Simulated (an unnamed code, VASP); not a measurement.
**One calculation of BiS, two programs**

File INCAR:

```
SYSTEM = BiS
PREC     = Accurate       ! precision mode
ENCUT    = 600            ! plane-wave cutoff, eV
EDIFF    = 1E-6           ! SCF threshold, eV
ISMEAR   = -1             ! smearing method
SIGMA    = 0.05           ! smearing width, eV
LREAL    = .FALSE.        ! projectors in reciprocal space
LASPH    = .TRUE.         ! aspherical terms in the spheres
NELM     = 100            ! most SCF steps
ALGO     = Normal         ! electronic algorithm
ISIF     = 3              ! what is computed and relaxed
LWAVE    = .FALSE.        ! write WAVECAR
LCHARG   = .FALSE.        ! write CHGCAR
GGA      = PE             ! functional
IBRION   = 2              ! ionic algorithm
NSW      = 60             ! ionic steps
EDIFFG   = -0.01          ! ionic threshold
```

KPOINTS

```
Automatic mesh
0
G
  7 7 7
  0 0 0
```

File POSCAR:

```
BiS
1.0
    4.0029443400      0.0000000000      0.0000000000
    0.0000000000      4.0029443400      0.0000000000
    0.0000000000      0.0000000000      4.0029443400
Bi S
1 1
Direct
    0.5000000000      0.5000000000      0.5000000000
    0.0000000000      0.0000000000      0.0000000000
```

File input.yaml:

```yaml
crystal:
  lattice:
    - [4.00294434, 0.0, 0.0]
    - [0.0, 4.00294434, 0.0]
    - [0.0, 0.0, 4.00294434]
  atoms:
    - { symbol: Bi, position: [0.5, 0.5, 0.5] }
    - { symbol: S, position: [0.0, 0.0, 0.0] }
hamiltonian:
  xc: pbe
  pseudopotentials: { kind: paw }
kpoints:
  mp_grid: { grid: [7, 7, 7] }
scf:
  occupations: { method: fermi_dirac, width: 0.05 }
output:
  forces: true
  stress: true
  eigenvalues: true
relax:
  f_tol: 0.01
  max_steps: 40
  cell: { stress_tol: 0.05 }
```

Alike in both runs: task relaxation of cell and atoms; functional PBE; k mesh 7 × 7 × 7; occupations fermi-dirac, width 0.05 eV; no spin polarisation.

```csv
,VASP,unnamed code
version,VASP 6.6.1,unnamed code
potentials or method,"VASP PAW PBE potentials, release 64 (Bi_d, S)",unnamed-code PAW
plane-wave cutoff (eV),600,420
valence electrons in the cell,21,21
```

VASP gave:

* gap on the k mesh at the Fermi level, each at its own relaxed structure (eV): none
* relaxed volume (Å³/atom): 23.24
* relaxed cell length with the largest relative difference (Å): 3.595

**Question.** What did the unnamed code give for the same quantities?

**Answer.** gap on the k mesh at the Fermi level, each at its own relaxed structure (eV): none; relaxed volume (Å³/atom): 23.26; relaxed cell length with the largest relative difference (Å): 3.597.

A gap of «none» marks a metal or a gap that the smearing closes.

Neither program's run includes spin-orbit coupling. Noted on VASP's run: the volume moved by over 15 %. Noted on the unnamed code's run: the volume moved by over 15 %; the plane-wave basis is chosen anew once the cell has moved, so the energies of steps on either side of that aren't comparable.

How long it took:

- unnamed code: 4.1 s of wall time on 2 threads of an Arm Neoverse V2, started by `dft run input.yaml --threads 2 --pin off --max-ram 5632MiB --backend cpu --events-out ev --progress --plain --runs-dir out`.

Each run was timed once on a host shared with other jobs, which can slow it. The unnamed code's time covers its whole relaxation, of 6 steps. The unnamed code was a development build. These times show the scale of the cost.
